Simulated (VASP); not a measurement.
# Cr (Im-3m) in VASP: notebook

The runs below take Cr through single point, with PBE.

Program: VASP 6.6.1. These are calculated values, not measurements. Logs are shortened: lines on timing, memory, paths and dates and some standing lists are left out, and cuts for length are marked.

### 1 The cell of the first run

It takes space group Im-3m (No. 229, cubic). Conventional cell: a = 2.910 Å, b = 2.910 Å, c = 2.910 Å, α = 90.00°, β = 90.00°, γ = 90.00°. Within 3.3 Å of Cr (site symmetry m-3m) lie 14 Cr at 2.52 to 2.91 Å.

### 2 Single point, PBE

The input, INCAR:

```
ALGO     = Normal         # electronic algorithm
EDIFF    = 1E-6           # SCF threshold, eV
ENCUT    = 500            # plane-wave cutoff, eV
GGA      = PE             # functional
GGA_COMPAT= F            
ISIF     = 2              # what is computed and relaxed
ISMEAR   = -1             # smearing method
ISYM     = 0            
LASPH    = T              # aspherical terms in the spheres
LCHARG   = T              # write CHGCAR
LELF     = T              # ELF
LREAL    = F              # projectors in reciprocal space
LVHAR    = T            
LWAVE    = F              # write WAVECAR
NBANDS   = 19             # bands
NELM     = 120            # most SCF steps
PREC     = Accurate       # precision mode
SIGMA    = 0.1            # smearing width, eV
```

The input, KPOINTS:

```
k-points
0
Gamma
  13 12 7
```

The input, POSCAR:

```
Cr
1.0
    1.4550000000     -1.4550000000     -1.4550000000
   -2.9100000000      0.0000000000      0.0000000000
    0.0000000000      2.9100000000     -2.9100000000
Cr
2
Direct
    0.0000000000      0.0000000000      0.0000000000
    0.0000000000      0.5000000000      0.5000000000
```

Potentials or basis: VASP PAW PBE potentials, release 64 (Cr_pv).

Launch:

```sh
$ cat potpaw_PBE.64/Cr_pv/POTCAR > POTCAR
$ mpirun -np 1 vasp_std > vasp.out
```

OUTCAR:

```text
EDIFF = 1E-6
   ENCUT = 500
   GGA = PE
   ISIF = 2
   ISMEAR = -1
   ISYM = 0
   LASPH = T
   LREAL = F
   NELM = 120
   PREC = Accurate

 ion  position               nearest neighbor table
   1  0.000  0.000  0.000-   2 2.52   2 2.52   2 2.52   2 2.52   2 2.91   2 2.91   2 2.91   2 2.91

   2  0.000  0.500  0.500-   1 2.52   1 2.52   1 2.52   1 2.52   1 2.91   1 2.91   1 2.91   1 2.91

IMPORTANT INFORMATION: All symmetrisations will be switched off!
NOSYMM: (Re-)initialisation of all symmetry stuff for point group C_1.

----------------------------------------------------------------------------------------

                                     Primitive cell

  volume of cell :      24.6422

  direct lattice vectors                    reciprocal lattice vectors
     1.455000000 -1.455000000 -1.455000000     0.000000000 -0.343642612 -0.343642612
    -2.910000000  0.000000000  0.000000000    -0.343642612 -0.171821306 -0.171821306
     0.000000000  2.910000000 -2.910000000     0.000000000  0.171821306 -0.171821306

  length of vectors
     2.520133925  2.910000000  4.115361467     0.485984042  0.420874526  0.242992021

  position of ions in fractional coordinates (direct lattice)
     0.000000000  0.000000000  0.000000000
     0.000000000  0.500000000  0.500000000

  ion indices of the primitive-cell ions
   primitive index   ion index
                 1           1
                 2           2

----------------------------------------------------------------------------------------

 KPOINTS: k-points

Automatic generation of k-mesh.
 Grid dimensions read from file:
 generate k-points for:   13   12    7

 Generating k-lattice:

  Cartesian coordinates                     Fractional coordinates (reciprocal lattice)
     0.000000000 -0.026434047 -0.026434047     0.076923077  0.000000000  0.000000000
    -0.028636884 -0.014318442 -0.014318442     0.000000000  0.083333333  0.000000000
     0.000000000  0.024545901 -0.024545901     0.000000000  0.000000000  0.142857143

  Length of vectors
     0.037383388  0.035072877  0.034713146

  Shift w.r.t. Gamma in fractional coordinates (k-lattice)
     0.000000000  0.000000000  0.000000000

 -----------------------------------------------------------------------------
|                                                                             |
|           W    W    AA    RRRRR   N    N  II  N    N   GGGG   !!!           |
|           W    W   A  A   R    R  NN   N  II  NN   N  G    G  !!!           |
|           W    W  A    A  R    R  N N  N  II  N N  N  G       !!!           |
|           W WW W  AAAAAA  RRRRR   N  N N  II  N  N N  G  GGG   !            |
|           WW  WW  A    A  R   R   N   NN  II  N   NN  G    G                |
|           W    W  A    A  R    R  N    N  II  N    N   GGGG   !!!           |
|                                                                             |
|     Your reciprocal lattice and k-lattice belong to different lattice       |
|     classes:                                                                |
|                                                                             |
|        The reciprocal lattice is base centered orthorhombic,                |
|        whereas your k-lattice is simple monoclinic.                         |
|                                                                             |
|     Results are often still useful ...                                      |
|                                                                             |
 -----------------------------------------------------------------------------

 WARNING: IBZKPT: internal override: KBLOWUP is changed to .FALSE.
      ... skipping the blow-up phase ...

 Subroutine IBZKPT returns following result:
 ===========================================

 Found    547 irreducible k-points:

 Following reciprocal coordinates:
            Coordinates               Weight
  0.000000  0.000000  0.000000      1.000000
  0.076923  0.000000  0.000000      2.000000
  0.153846  0.000000  0.000000      2.000000
  0.230769  0.000000  0.000000      2.000000
  0.307692  0.000000  0.000000      2.000000
  0.384615  0.000000  0.000000      2.000000
[... 16 lines left out ...]
  0.153846  0.166667  0.000000      2.000000
  0.230769  0.166667  0.000000      2.000000
 [... further k-points ...]
   k-points           NKPTS =    547   k-points in BZ     NKDIM =    547   number of bands    NBANDS=     19
   number of dos      NEDOS =    301   number of ions     NIONS =      2
   total plane-waves  NPLWV =  12960
   dimension x,y,z NGX =    18 NGY =   24 NGZ =   30
   dimension x,y,z NGXF=    36 NGYF=   48 NGZF=   60
   ions per type =               2
   NGX,Y,Z   is equivalent  to a cutoff of  11.87, 13.71, 12.12 a.u.
   NGXF,Y,Z  is equivalent  to a cutoff of  23.75, 27.42, 24.24 a.u.
 SYSTEM =  unknown system
   PREC   = accura    normal or accurate (medium, high low for compatibility)
   ISTART =      0    job   : 0-new  1-cont  2-samecut
   ICHARG =      2    charge: 1-file 2-atom 10-const
   ISPIN  =      1    spin polarized calculation?
   LNONCOLLINEAR =      F non collinear calculations
   LSORBIT =      F    spin-orbit coupling
   LASPH  =      T    aspherical Exc in radial PAW
   ENCUT  =  500.0 eV  36.75 Ry    6.06 a.u.   4.59  5.31  7.50*2*pi/ulx,y,z
   NELM   =    120;   NELMIN=  2; NELMDL= -5     # of ELM steps
   EDIFF  = 0.1E-05   stopping-criterion for ELM
   LREAL  =      F    real-space projection
   EDIFFG = 0.1E-04   stopping-criterion for IOM
   NSW    =      0    number of steps for IOM
   IBRION =     -1    ionic relax: 0-MD 1-quasi-New 2-CG
   NFREE  =      0    steps in history (QN), initial steepest desc. (CG)
   ISIF   =      2    stress and relaxation
   ISYM   =      0    0-nonsym 1-usesym 2-fastsym
   POTIM  = 0.5000    time-step for ionic-motion
   TEBEG  =    0.0;   TEEND  =   0.0 temperature during run
   PSTRESS=    0.0 pullay stress
   NELECT =      24.0000    total number of electrons
   NUPDOWN=      -1.0000    fix difference up-down
   EMIN   =  10.00;   EMAX   =-10.00  energy-range for DOS
   EFERMI =   0.00;   METHOD = LEGACY
   ISMEAR =    -1;   SIGMA  =   0.10  broadening in eV -4-tet -1-fermi 0-gaus
   EFERMI_NEDOS =   21; number of points for ismear=-14 and -15
   IALGO  =     38    algorithm
   IMIX   =      4    mixing-type and parameters
     AMIX     =   0.40;   BMIX     =  1.00
     AMIX_MAG =   1.60;   BMIX_MAG =  1.00
  volume/ion in A,a.u.               =      12.32        83.15
  Fermi-wavevector in a.u.,A,eV,Ry     =   1.622752  3.066557 35.828566  2.633325
  Thomas-Fermi vector in A             =   2.716314
   LORBIT       =      0    0 simple, 1 ext, 2 COOP (PROOUT), +10 PAW based schemes
   GGA     = PE    functional components
   LHFCALC =     F    Hartree Fock is set to
   AEXX    =    0.0000 exact exchange contribution
   IVDW    =     0    specifies the selected vdW correction
   LEPSILON=     F    determine dielectric tensor
   LRPA    =     F    only Hartree local field effects (RPA)
 non-spin polarized calculation
  energy-cutoff  :      500.00
  volume of cell :       24.64
 maximum number of plane-waves:       639
   NGX =  9   NGY = 11   NGZ = 15

 number of electron      23.9999986 magnetization

 Free energy of the ion-electron system (eV)
  ---------------------------------------------------
  ext. energy  EPLUGINS =         0.00000000
  ---------------------------------------------------
  free energy    TOTEN  =       -18.98125178 eV

  energy without entropy =      -18.93167637  energy(sigma->0) =      -18.95646407

 E-fermi :  10.0698     XC(G=0): -13.3030

 val. band max:       10.0665305430   @ k =  -0.1538   0.0000   0.4286
 cond. band min:      10.0704422510   @ k =  -0.2308   0.0833   0.2857
 fundamental gap:      0.0039117080
 Fermi energy:        10.0698402758

 k-point     1 :       0.0000    0.0000    0.0000
  band No.  band energies     occupation
      1     -33.4730      2.00000
      2     -32.9691      2.00000
      3     -32.7357      2.00000
      4     -32.7325      2.00000
      5     -32.7308      2.00000
      6     -32.7286      2.00000
[... 11 lines left out ...]
     18      12.6614      0.00000
     19      17.1438      0.00000

 k-point     2 :       0.0769    0.0000    0.0000
  band No.  band energies     occupation
      1     -33.4601      2.00000
      2     -32.9854      2.00000
      3     -32.7761      2.00000
      4     -32.7659      2.00000
      5     -32.7453      2.00000
      6     -32.7288      2.00000
[... 11 lines left out ...]
     18      12.7479      0.00000
     19      17.1469      0.00000

 k-point     3 :       0.1538    0.0000    0.0000
  band No.  band energies     occupation
      1     -33.4243      2.00000
      2     -33.0303      2.00000
      3     -32.8978      2.00000
      4     -32.8493      2.00000
      5     -32.7834      2.00000
      6     -32.7293      2.00000
[... 11 lines left out ...]
     18      14.3314      0.00000
     19      17.1452      0.00000

 k-point     4 :       0.2308    0.0000    0.0000
  band No.  band energies     occupation
      1     -33.3735      2.00000
      2     -33.0930      2.00000
      3     -33.0666      2.00000
      4     -32.9653      2.00000
      5     -32.8369      2.00000
      6     -32.7301      2.00000
[... 11 lines left out ...]
     18      15.9626      0.00000
     19      17.1448      0.00000

 k-point     5 :       0.3077    0.0000    0.0000
  band No.  band energies     occupation
      1     -33.3192      2.00000
      2     -33.2425      2.00000
      3     -33.1591      2.00000
      4     -33.0866      2.00000
      5     -32.8932      2.00000
      6     -32.7311      2.00000
[... 11 lines left out ...]
     18      17.1458      0.00000
     19      17.1694      0.00000
[... 334 lines left out ...]
      2     -33.0382      2.00000
      3     -32.8806      2.00000
      4     -32.7926      2.00000
      5     -32.7623      2.00000
      6     -32.7435      2.00000
[... 11 lines left out ...]
     18      14.7266      0.00000
     19      17.1448      0.00000

 k-point    22 :       0.0769    0.1667    0.0000
  band No.  band energies     occupation
      1     -33.3725      2.00000
      2     -33.1140      2.00000
      3     -33.0050      2.00000
      4     -32.8297      2.00000
      5     -32.7655      2.00000
      6     -32.7644      2.00000
[... 11 lines left out ...]
     18      15.7709      0.00000
     19      17.1452      0.00000

 k-point    23 :       0.1538    0.1667    0.0000
  band No.  band energies     occupation
      1     -33.3243      2.00000
      2     -33.1957      2.00000
      3     -33.1442      2.00000
      4     -32.9016      2.00000
      5     -32.8221      2.00000
      6     -32.7697      2.00000
[... 11 lines left out ...]
     18      17.1450      0.00000
     19      17.1768      0.00000

 k-point    24 :       0.2308    0.1667    0.0000
  band No.  band energies     occupation
      1     -33.2739      2.00000
      2     -33.2733      2.00000
      3     -33.2564      2.00000
      4     -32.9996      2.00000
      5     -32.8957      2.00000
      6     -32.7743      2.00000
[... 11 lines left out ...]
     18      17.1462      0.00000
     19      17.1514      0.00000

 [... further k-points ...]
[... 5 lines left out ...]
  --------------------------------------------------------------------------------------
  -------------------------------------------------------------------------------------
  Total       -2.3228398     -2.2865858     -2.2865994     -0.0167120     -0.0077040     -0.0166829
  in kB     -151.0257057   -148.6685526   -148.6694381     -1.0865769     -0.5008940     -1.0846838
  external PRESSURE =    -149.4545655 kB  Pullay stress =       0.0000000 kB

 VOLUME and BASIS-vectors are now :
 -----------------------------------------------------------------------------
  energy-cutoff  :      500.00
  volume of cell :       24.64
      direct lattice vectors                 reciprocal lattice vectors
     1.455000000 -1.455000000 -1.455000000     0.000000000 -0.343642612 -0.343642612
    -2.910000000  0.000000000  0.000000000    -0.343642612 -0.171821306 -0.171821306
     0.000000000  2.910000000 -2.910000000     0.000000000  0.171821306 -0.171821306

 POSITION                                       TOTAL-FORCE (eV/Angst)
 -----------------------------------------------------------------------------------
      0.00000      0.00000      0.00000         0.000001     -0.000000     -0.000001
     -1.45500      1.45500     -1.45500        -0.000001      0.000000      0.000001
 -----------------------------------------------------------------------------------
    total drift:                               -0.000001      0.000001      0.000002

  FREE ENERGIE OF THE ION-ELECTRON SYSTEM (eV)
  ---------------------------------------------------
  free  energy   TOTEN  =       -18.9812517753 eV

  energy  without entropy=      -18.9316763654  energy(sigma->0) =      -18.95646407
```

Run time: 2.4 min. Hardware: 1 thread of Oxide Virtual Turin-like, shared host; peak memory 0.26 GiB.

What came out:

```
Free energy            : -18.9813 eV
Pressure               : -14.9 GPa
Band gap on the k mesh : zero (bands 12 and 13 overlap by 1.68 eV)
```

Levels at points of the mesh, in eV from the Fermi level:
```csv
k point,band 8,band 9,band 10,band 11,band 12,band 13,band 14,band 15,band 16,band 17
"(0.00, 0.00, 0.00)",-4.11,-2.24,-0.83,-0.82,-0.82,0.98,1.05,1.06,1.06,1.36
"(0.00, 0.50, 0.00)",-3.13,-2.19,-2.19,-1.53,-1.53,0.86,0.86,1.48,1.48,4.13
```

Caveat: the cell stands under tension; the run has no spin polarisation.

### 3 Single point, PBE, collinear spin, zero start

The input, INCAR:

```
  PREC = Accurate
  ENCUT = 500
  EDIFF = 1E-6
  ISMEAR = -1
  SIGMA = 0.1
  LREAL = False
  LASPH = True
  NELM = 200
  ALGO = Normal
  ISIF = 2
  LWAVE = False
  LCHARG = True
  ISPIN = 2
  MAGMOM = 0 0
  LORBIT = 11
  LMAXMIX = 4
  GGA = PE
  LELF = True
  LVHAR = True
  NBANDS = 23
  ISYM = 0
  GGA_COMPAT = False
```

The input, KPOINTS:

```
Automatic mesh
0
Gamma
  13 12 7
```

POSCAR is that of step 2.

Potentials or basis: VASP PAW PBE potentials, release 64 (Cr_pv).

Launch:

```sh
$ cat potpaw_PBE.64/Cr_pv/POTCAR > POTCAR
$ mpirun -np 1 vasp_std > vasp.out
```

It took 8.3 min on 1 thread of Oxide Virtual Turin-like, shared host; peak memory 0.42 GiB.

The run converged. Its results:

```
Free energy                                           : -18.9813 eV
Pressure                                              : -14.9 GPa
Band gap on the k mesh                                : zero (filled and empty bands overlap)
Net moment                                            : 0.00 μB per cell
Valence electrons inside the program's atomic spheres : Cr 10.92
```

Stress tensor (GPa, compression positive):
```
-15.10  -0.11  -0.11
 -0.11 -14.87  -0.05
 -0.11  -0.05 -14.87
```

Levels at points of the mesh, in eV from the Fermi level:
Spin up:
| k point | band 10 | band 11 | band 12 | band 13 | band 14 | band 15 |
| --- | --- | --- | --- | --- | --- | --- |
| (0.00, 0.00, 0.00) | -0.83 | -0.82 | -0.82 | 0.98 | 1.05 | 1.06 |
| (0.00, 0.50, 0.00) | -2.19 | -1.53 | -1.53 | 0.86 | 0.86 | 1.48 |
Spin down:
```tsv
k point	band 8	band 9	band 10	band 11	band 12	band 13	band 14	band 15	band 16	band 17
(0.00, 0.00, 0.00)	-4.11	-2.24	-0.83	-0.82	-0.82	0.98	1.05	1.06	1.06	1.36
(0.00, 0.50, 0.00)	-3.13	-2.19	-2.19	-1.53	-1.53	0.86	0.86	1.48	1.48	4.13
```

Caveat: the cell stands under tension; an empty level that is flat over the whole mesh can mark a ghost state of the potentials, or a narrow d or f band; no moment was typed at the start, so none could form.
